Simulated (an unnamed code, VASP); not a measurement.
# SiC: VASP beside the unnamed code

```
CELL_PARAMETERS angstrom
-1.43445 1.43445 2.02808
-1.43445 -1.43445 2.02808
2.86890 0.00000 4.05615
ATOMIC_POSITIONS crystal
Si 0.25000 0.25000 0.25000
Si 0.75000 0.75000 0.75000
C 0.50000 0.50000 0.50000
C 0.00000 0.00000 0.00000
```

Alike in both runs: task single point; functional PBE; k mesh 8 × 8 × 6; occupations gaussian, width 0.2 eV; no spin polarisation.

|  | VASP | unnamed code |
| --- | --- | --- |
| version | VASP 6.6.1 | unnamed code |
| potentials or method | VASP PAW PBE potentials, release 64 (Si, C) | scalar-relativistic, plane waves, PAW |
| plane-wave cutoff (eV) | 520 | 420 |
| valence electrons in the cell | 16 | 16 |

|  | VASP | unnamed code | unnamed code less VASP |
| --- | --- | --- | --- |
| gap on the k mesh at the Fermi level (eV) | none | none | - |
| pressure (GPa) | 0.6 | 0.4 | -0.19 |
| traceless stress, the component that is largest in VASP (GPa) | 0.17 | 0.15 | -0.022 |

A gap of «none» marks a metal or a gap that the smearing closes.

Cost of the runs:

|  | VASP | unnamed code |
| --- | --- | --- |
| wall time | not given | 2.1 s |
| run on | 1 core | 1 thread |
| processor | Intel Xeon 6975P-C (Granite Rapids) | Arm Neoverse V2 |
| launch command | `mpirun -np 1 vasp_std > vasp.out` | `dft run input.yaml --threads 1 --pin off --max-ram 2560MiB --backend cpu --events-out ev --progress --plain --runs-dir out` |

Each run was timed once on a shared host, so it is rough. A time includes anything else that the run computed. The unnamed code was a development build. These times show the scale of the cost.
